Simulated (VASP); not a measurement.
Input of a VASP 6.6.1 run:

File INCAR:

```
ALGO     = Normal         # electronic algorithm
EDIFF    = 1E-7           # SCF threshold, eV
EDIFFG   = -0.01          # ionic threshold
ENCUT    = 500            # plane-wave cutoff, eV
GGA      = PE             # functional
GGA_COMPAT= False        
IBRION   = 2              # ionic algorithm
ISIF     = 3              # what is computed and relaxed
ISMEAR   = 0              # smearing method
LASPH    = True           # aspherical terms in the spheres
LCHARG   = False          # write CHGCAR
LREAL    = False          # projectors in reciprocal space
LWAVE    = False          # write WAVECAR
NELM     = 120            # most SCF steps
NELMIN   = 4            
NSW      = 100            # ionic steps
PREC     = Accurate       # precision mode
SIGMA    = 0.02           # smearing width, eV
```

File KPOINTS:

```
k-points
0
Gamma
  6 6 8
```

File POSCAR:

```
ScHCl2
1.0
    4.9747056248      0.0000000034      0.0000000000
   -2.4873528153      4.3082214458      0.0000000000
    0.0000000000      0.0000000000      3.4700634077
Sc H Cl
1 1 2
Direct
    0.0000000000      0.0000000000      0.5000000000
    0.0000000000      0.0000000000      0.0000000000
    0.3333333333      0.6666666667      0.0000000000
    0.6666666667      0.3333333333      0.0000000000
```

Potentials or basis: VASP PAW PBE potentials, release 64 (Sc_sv, H, Cl).

Launch:

```sh
$ cat potpaw_PBE.64/Sc_sv/POTCAR potpaw_PBE.64/H/POTCAR potpaw_PBE.64/Cl/POTCAR > POTCAR
$ mpirun -np 1 vasp_std > vasp.out
```

Task: Predict the band gap on the k mesh.

Result: 0.83 eV (least direct gap 1.20 eV).

Final structure:
```xyz
4
Lattice="4.9728 0.0000 0.0000 -2.4864 4.3066 0.0000 0.0000 0.0000 3.4728" Properties=species:S:1:pos:R:3 pbc="T T T"
Sc    0.0000    0.0000    1.7364
H     0.0000    0.0000    3.4728
Cl    0.0000    2.8710    0.0000
Cl    2.4864    1.4355    3.4728
```

A k mesh can miss the band edges.

The PBE cell relaxation behind this (4 atoms in its input) took 1.8 min of wall time on one MPI rank of Intel Xeon (Emerald Rapids). The host was shared with other jobs, which can slow a run.
